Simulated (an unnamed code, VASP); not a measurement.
One calculation of Sr, two programs

```
Sr
1.0
     3.30053    0.00000    0.00000
    -1.65027    2.85835    0.00000
     0.00000    0.00000   10.78687
Sr
4
Direct
  0.00000 0.00000 0.00000
  0.33333 0.66667 0.25000
  0.00000 0.00000 0.50000
  0.66667 0.33333 0.75000
```

Alike in both runs: task relaxation of cell and atoms; functional PBEsol; k mesh 6 × 6 × 2; occupations gaussian, width 0.1 eV; no spin polarisation.

|  | VASP | unnamed code |
| --- | --- | --- |
| version | VASP 6.6.1 | unnamed code |
| potentials or method | VASP PAW PBE potentials, release 64 (Sr_sv), cutoff 600 eV | scalar-relativistic, plane waves, PAW |
| valence electrons in the cell | 40 | 40 |

```tsv
	VASP	unnamed code	unnamed code less VASP
gap on the k mesh at the Fermi level, each at its own relaxed structure (eV)	none	none	-
relaxed volume (Å³/atom)	52.44	51.68	-0.761
relaxed cell length with the largest relative difference (Å)	13.744	13.581	-0.1627
```

VASP's potentials were made for PBE, not for PBEsol. A gap of «none» marks a metal or a gap that the smearing closes.

The k mesh is coarse, so the values compare programs but aren't converged. Noted on VASP's run: the volume moved by over 15 %.

Time and hardware:

|  | VASP | unnamed code |
| --- | --- | --- |
| wall time | not given | 25 s |
| run on | 1 core | 1 thread |
| processor | Intel Xeon 6975P-C (Granite Rapids) | Arm Neoverse V1 |
| launch command | `mpirun -np 1 vasp_std > vasp.out` | `dft run input.yaml --threads 1 --pin off --max-ram 2560MiB --backend cpu --events-out ev --progress --plain --runs-dir out` |

Each time is that of a single run on a host shared with other jobs, which can slow it. The unnamed code's time covers its whole relaxation, of 10 steps. The unnamed code was a development build.
